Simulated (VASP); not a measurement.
A run of VASP 6.6.1 is set up as follows.

File INCAR:

```
  PREC = Accurate
  ENCUT = 520
  EDIFF = 1E-7
  ISMEAR = -1
  SIGMA = 0.01
  LREAL = Auto
  LASPH = True
  NELM = 100
  ALGO = Normal
  ISIF = 2
  LWAVE = False
  LCHARG = False
  GGA = PE
  NELECT = 874.0
  NBANDS = 492
  LUSENCCL = False
```

KPOINTS

```
Automatic mesh
0
Gamma
  1 1 1
  0.25 0.25 0.25
```

File POSCAR:

```
Ga48CuN48
1.0
    9.6558640400      5.5748157000      0.0000000000
   -9.6558640400      5.5748157000      0.0000000000
    0.0000000000      0.0000000000     10.4870679900
Ga N Cu
48 48 1
Direct
   -0.0000994410      0.1661331295      0.2494487608
    0.1662182667      0.0002022240      0.2494701107
    0.3309703075      0.3334187143      0.2512945144
    0.0016108435      0.3333485090      0.4969876310
    0.1663499216      0.1662613577      0.4994021881
    0.3316659718     -0.0016250368      0.4970060712
    0.0006902325      0.1659431985      0.7490704277
    0.1652529857     -0.0005802911      0.7490792618
    0.3326374543      0.3334189380      0.7485512354
    0.0040039353      0.3333401154      1.0004241550
    0.1650327825      0.1654872438      0.9995833869
    0.3292089541     -0.0040793760      1.0004519398
    0.0024380924      0.6691501759      0.2513144187
    0.1671720005      0.5006776096      0.2494447194
    0.3334946294      0.8329332403      0.2494673566
   -0.0001597467      0.8336476313      0.4994053891
    0.1669349211      0.6665492420      0.4994039445
    0.3334385418      0.5004535080      0.4993903753
    0.0007731215      0.6674825222      0.7485756999
    0.1681491688      0.5008685549      0.7490713257
    0.3327104743      0.8319632844      0.7490747391
    0.0003810279      0.8349846391      0.9995975060
    0.1682741277      0.6670962864      0.9995955227
    0.3329004397      0.5012319328      0.9995567880
    0.4987257036      0.1654448213      0.2501154820
    0.6666971971     -0.0023238002      0.2512988526
    0.8346572093      0.3334002493      0.2501101649
    0.4992708092      0.3333449283      0.4970834524
    0.6666338126      0.1659801570      0.4970881056
    0.8337374566      0.0001429815      0.4993976409
    0.4933096134      0.1600265629      0.7412029710
    0.6666981886     -0.0006552284      0.7485542687
    0.8400579442      0.3333952878      0.7411759899
    0.4887359812      0.3333153901      1.0077045769
    0.6666037436      0.1554488023      1.0077119606
    0.8345169278     -0.0003944232      0.9995674611
    0.4994202270      0.6666109902      0.2494384351
    0.6666895571      0.5013772329      0.2501013014
    0.8339590499      0.8338784871      0.2494496297
    0.4995462259      0.8330544656      0.4993996414
    0.6666293129      0.6683178065      0.4969771892
    0.8339914345      0.5007129051      0.4970665606
    0.4992338145      0.6673955614      0.7490618269
    0.6666916563      0.5067665377      0.7411610145
    0.8341509960      0.8348483561      0.7490663053
    0.4987679844      0.8317387736      0.9995778920
    0.6666226759      0.6707091137      1.0004156457
    0.8446047712      0.5113188689      1.0077692955
    0.0001117595      0.1662416036      0.4371964455
    0.1661305628      0.0000009773      0.4372132502
    0.3323699010      0.3334057429      0.4382041048
    0.0005620127      0.3333211333      0.1879058371
    0.1664849406      0.1665733298      0.1873941032
    0.3326517060     -0.0006330126      0.1879382810
   -0.0001025176      0.1661775113      0.9371899931
    0.1662683283      0.0002285121      0.9372105760
    0.3297854944      0.3334113575      0.9370693389
    0.0038667276      0.3333218265      0.6853210104
    0.1668430301      0.1662570322      0.6875405656
    0.3293662860     -0.0039196890      0.6853197971
    0.0010106636      0.6677238437      0.4382248085
    0.1672558682      0.5005725650      0.4371883260
    0.3332907452      0.8328428373      0.4372095165
    0.0000163297      0.8334736895      0.1874079051
    0.1667609018      0.6667286350      0.1874048956
    0.3332202167      0.5000737055      0.1873703707
    0.0036538751      0.6703680356      0.9371210180
    0.1670874067      0.5006511300      0.9371905260
    0.3335128140      0.8329873689      0.9372065898
   -0.0006563169      0.8331229052      0.6875452210
    0.1664108841      0.6660503664      0.6875451299
    0.3338956129      0.5003971483      0.6875291175
    0.4994305986      0.1661387507      0.4378778013
    0.6667039018     -0.0009158572      0.4382082834
    0.8339599180      0.3334036029      0.4378826591
    0.4988124720      0.3333261666      0.1914482855
    0.6666090419      0.1655232531      0.1914568613
    0.8333669469     -0.0000614341      0.1873818366
    0.4949040210      0.1616095597      0.9392330480
    0.6667049149     -0.0035012042      0.9370760309
    0.8384864920      0.3334391196      0.9392178194
    0.4987134476      0.3332966352      0.6857357885
    0.6665839569      0.1654191679      0.6857368118
    0.8336879899      0.0006120123      0.6875370383
    0.4995283478      0.6668231798      0.4371844236
    0.6666915324      0.5006722143      0.4378665121
    0.8338651140      0.8339760482      0.4371946852
    0.4998649888      0.8332050866      0.1873882806
    0.6666148537      0.6672870100      0.1879004095
    0.8344373735      0.5011484461      0.1914845348
    0.4994643134      0.6666174065      0.9371827657
    0.6667258906      0.5051893170      0.9392031163
    0.8339422440      0.8338004669      0.9371882381
    0.4995492420      0.8335615471      0.6875365231
    0.6666139159      0.6705739606      0.6853104881
    0.8345206745      0.5012272806      0.6857345632
    0.6667533478      0.3334627872     -0.1189026429
```

Potentials or basis: VASP PAW PBE potentials, release 64 (Ga_d, N, Cu).

Command:

```sh
$ cat potpaw_PBE.64/Ga_d/POTCAR potpaw_PBE.64/N/POTCAR potpaw_PBE.64/Cu/POTCAR > POTCAR
$ mpirun -np 1 vasp_std > vasp.out
```

Q: What does it give for the largest force?

A: 0.050 eV/Å.

Forces on the atoms (eV/Å):
```
Ga  -0.004 -0.008  0.004
Ga   0.003 -0.005  0.004
Ga   0.003 -0.011  0.003
Ga   0.002  0.008  0.001
Ga   0.000  0.005  0.004
Ga  -0.001  0.005 -0.001
Ga  -0.002 -0.006 -0.001
Ga   0.004 -0.010  0.000
Ga   0.000 -0.012  0.001
Ga   0.000  0.008  0.000
Ga   0.003  0.010 -0.003
Ga  -0.001  0.010  0.001
Ga   0.000 -0.010  0.006
Ga  -0.003 -0.015  0.004
Ga  -0.004 -0.006  0.004
Ga   0.000  0.008  0.004
Ga   0.000  0.008  0.004
Ga  -0.001  0.005  0.003
Ga  -0.001 -0.008  0.001
Ga   0.000 -0.015  0.000
Ga  -0.005 -0.009  0.000
Ga   0.003  0.003 -0.003
Ga  -0.003  0.003 -0.003
Ga   0.003  0.006 -0.003
Ga   0.001 -0.004 -0.007
Ga  -0.002 -0.008  0.003
Ga  -0.005 -0.013 -0.006
Ga   0.001  0.006 -0.001
Ga  -0.001  0.008 -0.001
Ga   0.001  0.008  0.004
Ga   0.001 -0.047 -0.019
Ga   0.001 -0.011  0.001
Ga   0.030  0.010 -0.019
Ga  -0.020 -0.008  0.021
Ga   0.021 -0.008  0.020
Ga  -0.003  0.007 -0.003
Ga   0.004 -0.008  0.004
Ga   0.006 -0.013 -0.007
Ga   0.002 -0.013  0.004
Ga  -0.001  0.006  0.004
Ga  -0.002  0.010  0.000
Ga   0.002  0.006  0.002
Ga   0.001 -0.005 -0.001
Ga  -0.030  0.010 -0.018
Ga  -0.001 -0.012  0.000
Ga  -0.004  0.012 -0.003
Ga   0.000  0.009  0.000
Ga   0.000  0.028  0.015
N    0.000 -0.008 -0.003
N   -0.001 -0.008 -0.004
N    0.003 -0.004 -0.001
N    0.004  0.013  0.001
N   -0.002  0.012  0.000
N    0.000  0.007 -0.001
N   -0.005 -0.013 -0.001
N    0.000 -0.001 -0.003
N    0.000 -0.006  0.002
N   -0.003  0.009  0.006
N    0.000  0.010  0.002
N    0.000  0.014  0.009
N    0.000 -0.010 -0.002
N    0.002 -0.006 -0.002
N    0.002 -0.008 -0.003
N    0.000  0.009  0.000
N    0.000  0.009  0.000
N    0.000  0.011  0.001
N    0.000 -0.010 -0.002
N    0.001 -0.008  0.000
N    0.002 -0.002 -0.003
N   -0.001  0.008  0.002
N    0.001  0.009  0.002
N    0.001  0.013  0.002
N   -0.001 -0.005 -0.005
N   -0.004 -0.006 -0.001
N   -0.002 -0.009 -0.006
N   -0.003  0.009  0.000
N    0.003  0.009  0.000
N    0.000  0.009  0.001
N   -0.001 -0.031 -0.011
N   -0.001 -0.007  0.002
N    0.023  0.008 -0.009
N    0.007  0.018  0.008
N   -0.008  0.018  0.009
N    0.000  0.011  0.002
N    0.001 -0.009 -0.003
N    0.001 -0.009 -0.005
N   -0.001 -0.008 -0.003
N    0.003  0.010  0.001
N   -0.003  0.011  0.001
N   -0.001  0.012  0.001
N    0.007 -0.014 -0.001
N   -0.024  0.008 -0.008
N   -0.001 -0.010  0.000
N    0.002  0.008  0.002
N    0.002  0.008  0.006
N    0.000 -0.002  0.008
Cu   0.000 -0.005 -0.018
```

Caveat: the cell carries a net charge on a neutralising background, which shifts energy and pressure.

Run time: the PBE single point behind this (97 atoms in its input) needed 13 min of wall time on one NVIDIA H100 GPU, with one MPI rank of AMD EPYC 7R13 (Zen 3). The host and GPU were shared with other jobs, which can slow a run.
